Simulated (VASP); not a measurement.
Input of a VASP 6.6.1 run:

INCAR

```
SYSTEM = Au
PREC     = Accurate       ! precision mode
ENCUT    = 500            ! plane-wave cutoff, eV
EDIFF    = 1E-6           ! SCF threshold, eV
ISMEAR   = 0              ! smearing method
SIGMA    = 0.1            ! smearing width, eV
LREAL    = .FALSE.        ! projectors in reciprocal space
LASPH    = .TRUE.         ! aspherical terms in the spheres
NELM     = 120            ! most SCF steps
ALGO     = Normal         ! electronic algorithm
ISIF     = 2              ! what is computed and relaxed
LWAVE    = .FALSE.        ! write WAVECAR
LCHARG   = .TRUE.         ! write CHGCAR
GGA      = PE             ! functional
LELF     = .TRUE.         ! ELF
LVHAR    = .TRUE.       
NBANDS   = 12             ! bands
GGA_COMPAT= .FALSE.
```

File KPOINTS:

```
Automatic mesh
0
G
  18 18 18
  0 0 0
```

POSCAR

```
Au
1.0
    0.0000000000      2.0790676191      2.0790676191
    2.0790676191      0.0000000000      2.0790676191
    2.0790676191      2.0790676191      0.0000000000
Au
1
Direct
    0.0000000000      0.0000000000      0.0000000000
```

Potentials or basis: VASP PAW PBE potentials, release 64 (Au).

The run is started by

```console
$ cat potpaw_PBE.64/Au/POTCAR > POTCAR
$ mpirun -np 1 vasp_std > vasp.out
```

Question: Estimate the band gap on the k mesh.

Answer: Zero (an odd number of electrons rules out a gap without spin polarisation).

Question: What does it give for the pressure?

Answer: -0.3 GPa.

Caveat: spin-orbit coupling is left out, which moves the levels of the heavy elements.

Run time: the PBE single point behind this took 28 s of wall time on one MPI rank of Intel Xeon 8481C. The host was shared with other jobs, which can slow a run.
